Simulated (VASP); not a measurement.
# SnS2 in VASP: notebook

The runs below take SnS2 through single point, with PBE+D3(BJ).

Program: VASP 6.6.1. These are calculated values, not measurements. Logs are shortened: lines on timing, memory, paths and dates and some standing lists are left out, and cuts for length are marked.

## Step 1: The cell of the first run

The cell holds a slab with vacuum, 3 atoms: a = 3.591 Å, b = 3.591 Å, c = 31.916 Å, α = 90.00°, β = 90.00°, γ = 120.00°.

## Step 2: Single point, PBE+D3(BJ)

The input, INCAR:

```
ALGO = Normal
DIPOL = 0.5 0.5 0.500
EDIFF = 1E-6
ENCUT = 400
GGA = PE
GGA_COMPAT = False
IDIPOL = 3
ISIF = 2
ISMEAR = 0
IVDW = 12
LASPH = True
LCHARG = True
LDIPOL = True
LELF = True
LREAL = False
LVACPOTAV = True
LVHAR = True
LWAVE = False
NBANDS = 20
NELM = 120
NELMDL = -8
PREC = Accurate
SIGMA = 0.02
```

The input, KPOINTS:

```
k-points
0
Gamma
  9 9 1
```

The input, POSCAR:

```
SnS2
1.0
    3.5910000000      0.0000000000      0.0000000000
   -1.7955000000      3.1098972250      0.0000000000
    0.0000000000      0.0000000000     31.9155374534
S Sn
2 1
Direct
    0.0000000000      0.0000000000      0.4559292463
    0.6666666667      0.3333333333      0.5440994676
    0.3333333333      0.6666666667      0.5000146862
```

Potentials or basis: VASP PAW PBE potentials, release 64 (S, Sn_d).

Run with:

```sh
$ cat potpaw_PBE.64/S/POTCAR potpaw_PBE.64/Sn_d/POTCAR > POTCAR
$ mpirun -np 1 vasp_std > vasp.out
```

OUTCAR:

```text
EDIFF = 1E-6
   ENCUT = 400
   GGA = PE
   ISIF = 2
   ISMEAR = 0
   IVDW = 12
   LASPH = True
   LREAL = False
   NELM = 120
   NELMDL = -8
   PREC = Accurate
 IVDW          = 12

 ion  position               nearest neighbor table
   1  0.000  0.000  0.456-   3 2.51   3 2.51   3 2.51
   2  0.667  0.333  0.544-   3 2.51   3 2.51   3 2.51
   3  0.333  0.667  0.500-   2 2.51   2 2.51   2 2.51   1 2.51   1 2.51   1 2.51

  LATTYP: Found a hexagonal cell.
 ALAT       =     3.5910000000
 C/A-ratio  =     8.8876461859

  Lattice vectors:

 A1 = (   3.5910000000,   0.0000000000,   0.0000000000)
 A2 = (  -1.7955000000,   3.1098972250,   0.0000000000)
 A3 = (   0.0000000000,   0.0000000000,  31.9155374534)

Analysis of symmetry for initial positions (statically):
=====================================================================
 Subroutine PRICEL returns:
 Original cell was already a primitive cell.

 Routine SETGRP: Setting up the symmetry group for a
 hexagonal supercell.

 Subroutine GETGRP returns: Found 12 space group operations
 (whereof  6 operations were pure point group operations)
 out of a pool of 24 trial point group operations.

The static configuration has the point symmetry C_3v.
 The point group associated with its full space group is D_3d.

Analysis of symmetry for dynamics (positions and initial velocities):
=====================================================================
 Subroutine PRICEL returns:
 Original cell was already a primitive cell.

 Routine SETGRP: Setting up the symmetry group for a
 hexagonal supercell.

 Subroutine GETGRP returns: Found 12 space group operations
 (whereof  6 operations were pure point group operations)
 out of a pool of 24 trial point group operations.

The dynamic configuration has the point symmetry C_3v.
 The point group associated with its full space group is D_3d.

 Subroutine INISYM returns: Found 12 space group operations
 (whereof  6 operations are pure point group operations),
 and found     1 'primitive' translations

----------------------------------------------------------------------------------------

                                     Primitive cell

  volume of cell :     356.4213

  direct lattice vectors                    reciprocal lattice vectors
     3.591000000  0.000000000  0.000000000     0.278473963  0.160777017  0.000000000
    -1.795500000  3.109897225  0.000000000     0.000000000  0.321554035  0.000000000
[... 80 lines left out ...]
   ISIF   =      2    stress and relaxation
   ISYM   =      2    0-nonsym 1-usesym 2-fastsym
   POTIM  = 0.5000    time-step for ionic-motion
   TEBEG  =    0.0;   TEEND  =   0.0 temperature during run
   PSTRESS=    0.0 pullay stress
   NELECT =      26.0000    total number of electrons
   NUPDOWN=      -1.0000    fix difference up-down
   EMIN   =  10.00;   EMAX   =-10.00  energy-range for DOS
   EFERMI =   0.00;   METHOD = LEGACY
   ISMEAR =     0;   SIGMA  =   0.02  broadening in eV -4-tet -1-fermi 0-gaus
   EFERMI_NEDOS =   21; number of points for ismear=-14 and -15
   IALGO  =     38    algorithm
   IMIX   =      4    mixing-type and parameters
     AMIX     =   0.40;   BMIX     =  1.00
     AMIX_MAG =   1.60;   BMIX_MAG =  1.00
  volume/ion in A,a.u.               =     118.81       801.75
  Fermi-wavevector in a.u.,A,eV,Ry     =   0.684035  1.292638  6.366212  0.467903
  Thomas-Fermi vector in A             =   1.763571
   LORBIT       =      0    0 simple, 1 ext, 2 COOP (PROOUT), +10 PAW based schemes
   GGA     = PE    functional components
   LHFCALC =     F    Hartree Fock is set to
   AEXX    =    0.0000 exact exchange contribution
   IVDW    =    12    specifies the selected vdW correction
   LEPSILON=     F    determine dielectric tensor
   LRPA    =     F    only Hartree local field effects (RPA)
 non-spin polarized calculation
 Gauss-broadening in eV      SIGMA  =   0.02
  energy-cutoff  :      400.00
  volume of cell :      356.42
 maximum number of plane-waves:      6508
 NGX is ok and might be reduce to    24
   NGX = 11   NGY = 11   NGZ =105

 dipolmoment           0.000000      0.000000     -0.000000 electrons x Angstroem

 number of electron      25.9999996 magnetization

 dipolmoment           0.000000      0.000000      0.000143 electrons x Angstroem

 Free energy of the ion-electron system (eV)
  ---------------------------------------------------
  ext. energy  EPLUGINS =         0.00000000
  ---------------------------------------------------
  free energy    TOTEN  =       -13.01091045 eV

  energy without entropy =      -13.01091045  energy(sigma->0) =      -13.01091045

 E-fermi :  -4.4922     XC(G=0):  -2.1041

 val. band max:       -4.6473159649   @ k =   0.1111   0.0000   0.0000
 cond. band min:      -2.7189992844   @ k =   0.4444   0.0000   0.0000
 fundamental gap:      1.9283166804
 Fermi energy:        -4.4921838012

 k-point     1 :       0.0000    0.0000    0.0000
  band No.  band energies     occupation
      1     -25.3966      2.00000
      2     -25.3966      2.00000
      3     -25.3402      2.00000
      4     -25.3035      2.00000
      5     -25.3035      2.00000
      6     -18.6254      2.00000
[... 265 lines left out ...]
     19       4.6472      0.00000
     20       4.6480      0.00000

------------------------ aborting loop because EDIFF is reached ----------------------------------------

 vacuum level on the upper side and lower side of the slab       (xc-potential included)        -0.128        -0.130

 Edisp (eV)   -0.73852

 E8    (eV) :    -0.3239

  FORCE on cell =-STRESS in cart. coord.  units (eV):
  Direction    XX          YY          ZZ          XY          YZ          ZX
  --------------------------------------------------------------------------------------
  -------------------------------------------------------------------------------------
  Total       3.12977     3.12977     3.54012     0.00000     0.00000     0.00000
  in kB      14.06887    14.06887    15.91348     0.00000     0.00000     0.00000
  external pressure =       14.68 kB  Pullay stress =        0.00 kB

 VOLUME and BASIS-vectors are now :
 -----------------------------------------------------------------------------
  energy-cutoff  :      400.00
  volume of cell :      356.42
      direct lattice vectors                 reciprocal lattice vectors
     3.591000000  0.000000000  0.000000000     0.278473963  0.160777017  0.000000000
    -1.795500000  3.109897225  0.000000000     0.000000000  0.321554035  0.000000000
     0.000000000  0.000000000 31.915537453     0.000000000  0.000000000  0.031332701

 POSITION                                       TOTAL-FORCE (eV/Angst)
 -----------------------------------------------------------------------------------
      0.00000      0.00000     14.55123        -0.000000      0.000000     -1.268601
      1.79550      1.03663     17.36523         0.000000     -0.000000      1.268601
     -0.00000      2.07326     15.95824         0.000000      0.000000     -0.000000
 -----------------------------------------------------------------------------------
    total drift:                               -0.000000      0.000000      0.020971

  FREE ENERGIE OF THE ION-ELECTRON SYSTEM (eV)
  ---------------------------------------------------
  free  energy   TOTEN  =       -13.7494329515 eV

  energy  without entropy=      -13.7494329515  energy(sigma->0) =      -13.74943295

 vacuum level on the upper side and lower side of the slab         2.140         2.138
```

It took 43 s on 1 thread of Intel Xeon 6975P-C (Granite Rapids), shared host; peak memory 0.35 GiB.

What came out:

```yaml
Free_energy: -13.7494 eV
Largest_force: 1.269 eV/Å
Band_gap_on_the_k_mesh: 1.93 eV, indirect (least direct gap 2.14 eV)
Dispersion_energy_per_atom: -0.246 eV
Ionisation_potential_of_the_upper_face: 6.79 eV
```

Forces on the atoms (eV/Å):
```
S    0.000  0.000 -1.269
S    0.000  0.000  1.269
Sn   0.000  0.000  0.000
```

Caveat: spin-orbit coupling is left out, which moves the levels of the heavy elements.

## Step 3: Single point, PBE+D3(BJ)

The input, INCAR:

```
SYSTEM = SnS2
PREC     = Accurate       ! precision mode
ENCUT    = 400            ! plane-wave cutoff, eV
EDIFF    = 1E-6           ! SCF threshold, eV
ISMEAR   = 0              ! smearing method
SIGMA    = 0.02           ! smearing width, eV
LREAL    = .FALSE.        ! projectors in reciprocal space
LASPH    = .TRUE.         ! aspherical terms in the spheres
NELM     = 120            ! most SCF steps
ALGO     = Normal         ! electronic algorithm
ISIF     = 2              ! what is computed and relaxed
LWAVE    = .FALSE.        ! write WAVECAR
LCHARG   = .TRUE.         ! write CHGCAR
LDIPOL   = .TRUE.       
IDIPOL   = 3            
DIPOL    = 0.5 0.5 0.500
GGA      = PE             ! functional
IVDW     = 12             ! dispersion correction
LELF     = .TRUE.         ! ELF
LVHAR    = .TRUE.       
LVACPOTAV= .TRUE.       
NBANDS   = 20             ! bands
GGA_COMPAT= .FALSE.      
NELMDL   = -8
```

The input, KPOINTS:

```
Automatic mesh
0
G
  9 9 1
  0 0 0
```

The input, POSCAR:

```
SnS2
1.0
    3.5910000000      0.0000000000      0.0000000000
   -1.7955000000      3.1098972250      0.0000000000
    0.0000000000      0.0000000000     31.9155374534
S Sn
2 1
Direct
    0.0000000000      0.0000000000      0.4535166283
    0.6666666667      0.3333333333      0.5465120856
    0.3333333333      0.6666666667      0.5000147042
```

Potentials or basis: VASP PAW PBE potentials, release 64 (S, Sn_d).

Run with:

```sh
$ cat potpaw_PBE.64/S/POTCAR potpaw_PBE.64/Sn_d/POTCAR > POTCAR
$ mpirun -np 1 vasp_std > vasp.out
```

OUTCAR:

```text
SYSTEM = SnS2
   PREC = Accurate
   ENCUT = 400
   EDIFF = 1E-6
   ISMEAR = 0
   LREAL = .FALSE.
   LASPH = .TRUE.
   NELM = 120
   ISIF = 2
   GGA = PE
   IVDW = 12
   NELMDL = -8
 IVDW          = 12

 ion  position               nearest neighbor table
   1  0.000  0.000  0.454-   3 2.55   3 2.55   3 2.55
   2  0.667  0.333  0.547-   3 2.55   3 2.55   3 2.55
   3  0.333  0.667  0.500-   2 2.55   2 2.55   2 2.55   1 2.55   1 2.55   1 2.55

  LATTYP: Found a hexagonal cell.
 ALAT       =     3.5910000000
 C/A-ratio  =     8.8876461859

  Lattice vectors:

 A1 = (   3.5910000000,   0.0000000000,   0.0000000000)
 A2 = (  -1.7955000000,   3.1098972250,   0.0000000000)
 A3 = (   0.0000000000,   0.0000000000,  31.9155374534)

Analysis of symmetry for initial positions (statically):
=====================================================================
 Subroutine PRICEL returns:
 Original cell was already a primitive cell.

 Routine SETGRP: Setting up the symmetry group for a
 hexagonal supercell.

 Subroutine GETGRP returns: Found 12 space group operations
 (whereof  6 operations were pure point group operations)
 out of a pool of 24 trial point group operations.

The static configuration has the point symmetry C_3v.
 The point group associated with its full space group is D_3d.

Analysis of symmetry for dynamics (positions and initial velocities):
=====================================================================
 Subroutine PRICEL returns:
 Original cell was already a primitive cell.

 Routine SETGRP: Setting up the symmetry group for a
 hexagonal supercell.

 Subroutine GETGRP returns: Found 12 space group operations
 (whereof  6 operations were pure point group operations)
 out of a pool of 24 trial point group operations.

The dynamic configuration has the point symmetry C_3v.
 The point group associated with its full space group is D_3d.

 Subroutine INISYM returns: Found 12 space group operations
 (whereof  6 operations are pure point group operations),
 and found     1 'primitive' translations

----------------------------------------------------------------------------------------

                                     Primitive cell

  volume of cell :     356.4213

  direct lattice vectors                    reciprocal lattice vectors
     3.591000000  0.000000000  0.000000000     0.278473963  0.160777017  0.000000000
    -1.795500000  3.109897225  0.000000000     0.000000000  0.321554035  0.000000000
     0.000000000  0.000000000 31.915537453     0.000000000  0.000000000  0.031332701

  length of vectors
     3.591000000  3.591000000 31.915537453     0.321554035  0.321554035  0.031332701

  position of ions in fractional coordinates (direct lattice)
     0.000000000  0.000000000  0.453516628
     0.666666667  0.333333333  0.546512086
     0.333333333  0.666666667  0.500014704

  ion indices of the primitive-cell ions
   primitive index   ion index
                 1           1
                 2           2
                 3           3

----------------------------------------------------------------------------------------

[... 31 lines left out ...]
  0.111111  0.111111  0.000000      6.000000
  0.222222  0.111111  0.000000     12.000000
  0.333333  0.111111  0.000000     12.000000
  0.444444  0.111111  0.000000      6.000000
  0.222222  0.222222  0.000000      6.000000
  0.333333  0.222222  0.000000     12.000000
  0.333333  0.333333  0.000000      2.000000
   k-points           NKPTS =     12   k-points in BZ     NKDIM =     12   number of bands    NBANDS=     20
   number of dos      NEDOS =    301   number of ions     NIONS =      3
   total plane-waves  NPLWV = 120960
   dimension x,y,z NGX =    24 NGY =   24 NGZ =  210
   dimension x,y,z NGXF=    48 NGYF=   48 NGZF=  420
   ions per type =               2   1
   NGX,Y,Z   is equivalent  to a cutoff of  11.11, 11.11, 10.94 a.u.
   NGXF,Y,Z  is equivalent  to a cutoff of  22.22, 22.22, 21.88 a.u.
 SYSTEM =  SnS2
   PREC   = accura    normal or accurate (medium, high low for compatibility)
   ISTART =      0    job   : 0-new  1-cont  2-samecut
   ICHARG =      2    charge: 1-file 2-atom 10-const
   ISPIN  =      1    spin polarized calculation?
   LNONCOLLINEAR =      F non collinear calculations
   LSORBIT =      F    spin-orbit coupling
   LASPH  =      T    aspherical Exc in radial PAW
   ENCUT  =  400.0 eV  29.40 Ry    5.42 a.u.   5.86  5.86 52.05*2*pi/ulx,y,z
   NELM   =    120;   NELMIN=  2; NELMDL= -8     # of ELM steps
   EDIFF  = 0.1E-05   stopping-criterion for ELM
   LREAL  =      F    real-space projection
   EDIFFG = 0.1E-04   stopping-criterion for IOM
   NSW    =      0    number of steps for IOM
   IBRION =     -1    ionic relax: 0-MD 1-quasi-New 2-CG
   NFREE  =      0    steps in history (QN), initial steepest desc. (CG)
   ISIF   =      2    stress and relaxation
   ISYM   =      2    0-nonsym 1-usesym 2-fastsym
   POTIM  = 0.5000    time-step for ionic-motion
   TEBEG  =    0.0;   TEEND  =   0.0 temperature during run
   PSTRESS=    0.0 pullay stress
   NELECT =      26.0000    total number of electrons
   NUPDOWN=      -1.0000    fix difference up-down
   EMIN   =  10.00;   EMAX   =-10.00  energy-range for DOS
   EFERMI =   0.00;   METHOD = LEGACY
   ISMEAR =     0;   SIGMA  =   0.02  broadening in eV -4-tet -1-fermi 0-gaus
   EFERMI_NEDOS =   21; number of points for ismear=-14 and -15
   IALGO  =     38    algorithm
   IMIX   =      4    mixing-type and parameters
     AMIX     =   0.40;   BMIX     =  1.00
     AMIX_MAG =   1.60;   BMIX_MAG =  1.00
  volume/ion in A,a.u.               =     118.81       801.75
  Fermi-wavevector in a.u.,A,eV,Ry     =   0.684035  1.292638  6.366212  0.467903
  Thomas-Fermi vector in A             =   1.763571
   LORBIT       =      0    0 simple, 1 ext, 2 COOP (PROOUT), +10 PAW based schemes
   GGA     = PE    functional components
   LHFCALC =     F    Hartree Fock is set to
   AEXX    =    0.0000 exact exchange contribution
   IVDW    =    12    specifies the selected vdW correction
   LEPSILON=     F    determine dielectric tensor
   LRPA    =     F    only Hartree local field effects (RPA)
 non-spin polarized calculation
 Gauss-broadening in eV      SIGMA  =   0.02
  energy-cutoff  :      400.00
  volume of cell :      356.42
 maximum number of plane-waves:      6508
 NGX is ok and might be reduce to    24
   NGX = 11   NGY = 11   NGZ =105

 dipolmoment           0.000000      0.000000     -0.000000 electrons x Angstroem

 number of electron      25.9999996 magnetization

 dipolmoment           0.000000      0.000000      0.000150 electrons x Angstroem

 Free energy of the ion-electron system (eV)
  ---------------------------------------------------
  ext. energy  EPLUGINS =         0.00000000
  ---------------------------------------------------
  free energy    TOTEN  =       -13.14166449 eV

  energy without entropy =      -13.14166449  energy(sigma->0) =      -13.14166449

 E-fermi :  -4.3428     XC(G=0):  -2.1353

 val. band max:       -4.4895536567   @ k =   0.1111   0.0000   0.0000
 cond. band min:      -2.8264238305   @ k =   0.4444   0.0000   0.0000
 fundamental gap:      1.6631298262
 Fermi energy:        -4.3428234069

 k-point     1 :       0.0000    0.0000    0.0000
  band No.  band energies     occupation
      1     -25.3420      2.00000
      2     -25.3420      2.00000
      3     -25.2861      2.00000
      4     -25.2570      2.00000
      5     -25.2570      2.00000
      6     -18.2797      2.00000
[... 265 lines left out ...]
     19       4.8607      0.00000
     20       4.8616      0.00000

------------------------ aborting loop because EDIFF is reached ----------------------------------------

 vacuum level on the upper side and lower side of the slab       (xc-potential included)        -0.132        -0.133

 Edisp (eV)   -0.72677

 E8    (eV) :    -0.3187

  FORCE on cell =-STRESS in cart. coord.  units (eV):
  Direction    XX          YY          ZZ          XY          YZ          ZX
  --------------------------------------------------------------------------------------
  -------------------------------------------------------------------------------------
  Total       1.71555     1.71555     0.83980     0.00000     0.00000     0.00000
  in kB       7.71169     7.71169     3.77503     0.00000     0.00000     0.00000
  external pressure =        6.40 kB  Pullay stress =        0.00 kB

 VOLUME and BASIS-vectors are now :
 -----------------------------------------------------------------------------
  energy-cutoff  :      400.00
  volume of cell :      356.42
      direct lattice vectors                 reciprocal lattice vectors
     3.591000000  0.000000000  0.000000000     0.278473963  0.160777017  0.000000000
    -1.795500000  3.109897225  0.000000000     0.000000000  0.321554035  0.000000000
     0.000000000  0.000000000 31.915537453     0.000000000  0.000000000  0.031332701

 POSITION                                       TOTAL-FORCE (eV/Angst)
 -----------------------------------------------------------------------------------
      0.00000      0.00000     14.47423         0.000000     -0.000000     -0.292838
      1.79550      1.03663     17.44223        -0.000000      0.000000      0.292838
     -0.00000      2.07326     15.95824        -0.000000     -0.000000     -0.000000
 -----------------------------------------------------------------------------------
    total drift:                               -0.000000      0.000000      0.021604

  FREE ENERGIE OF THE ION-ELECTRON SYSTEM (eV)
  ---------------------------------------------------
  free  energy   TOTEN  =       -13.8684321903 eV

  energy  without entropy=      -13.8684321903  energy(sigma->0) =      -13.86843219

 vacuum level on the upper side and lower side of the slab         2.136         2.134
```

Wall time 39 s (1 thread of Intel Xeon 6975P-C (Granite Rapids), shared host); peak memory 0.35 GiB.

Results:

- Free energy: -13.8684 eV
- Largest force: 0.293 eV/Å
- Band gap on the k mesh: 1.66 eV, indirect (least direct gap 1.96 eV)
- Dispersion energy per atom: -0.242 eV
- Ionisation potential of the upper face: 6.63 eV

Forces in eV/Å, atoms in the order of the input:
```
S    0.000  0.000 -0.293
S    0.000  0.000  0.293
Sn   0.000  0.000  0.000
```

Levels at points of the mesh, in eV from the valence-band top:
| k point | band 10 | band 11 | band 12 | band 13 | band 14 | band 15 | band 16 | band 17 |
| --- | --- | --- | --- | --- | --- | --- | --- | --- |
| (0.00, 0.00, 0.00) | -0.48 | -0.48 | -0.07 | -0.07 | 2.72 | 3.99 | 5.61 | 5.61 |

Caveat: spin-orbit coupling is left out, which moves the levels of the heavy elements.

[end of part 1 of 4]
